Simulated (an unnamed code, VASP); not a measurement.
## MgSe in VASP and in the unnamed code

```
CELL_PARAMETERS angstrom
0.00000 2.97354 2.97354
2.97354 0.00000 2.97354
2.97354 2.97354 0.00000
ATOMIC_POSITIONS crystal
Mg 0.00000 0.00000 0.00000
Se 0.25000 0.25000 0.25000
```

Alike in both runs: task single point; functional r2SCAN; k mesh 8 × 8 × 8; no spin polarisation.

|  | VASP | unnamed code |
| --- | --- | --- |
| version | VASP 6.6.1 | unnamed code |
| potentials or method | VASP PAW PBE potentials, release 64 (Mg, Se) | plane waves, PAW |
| plane-wave cutoff (eV) | 660 | 500 |
| occupations | gaussian, width 0.01 eV | fixed |
| valence electrons in the cell | 8 | 26 |

The unnamed code gave:

* gap on the k mesh at the Fermi level (eV): 3.33
* pressure (GPa): 0.0

Q: What did VASP give for the same quantities?

A: gap on the k mesh at the Fermi level (eV): 3.32; pressure (GPa): -0.2.

VASP's potentials were made for PBE, not for r2SCAN. VASP's potentials hold 8 valence electrons a cell and the unnamed code's 26, so a difference there can come from the potentials and not from the codes.

Time and hardware:

|  | VASP | unnamed code |
| --- | --- | --- |
| wall time | not given | 2.8 s |
| run on | 1 core | 2 threads |
| processor | Intel Xeon 6975P-C (Granite Rapids) | AMD EPYC 7R13 (Zen 3) |
| launch command | `mpirun -np 1 vasp_std > vasp.out` | `dft run input.yaml --threads 2 --pin off --max-ram 20275MiB --backend cpu --events-out ev --progress --plain --runs-dir out` |

Each run was timed once on a host shared with other jobs, which can slow it. A time includes anything else that the run computed. The unnamed code was a development build. These times show the scale of the cost.
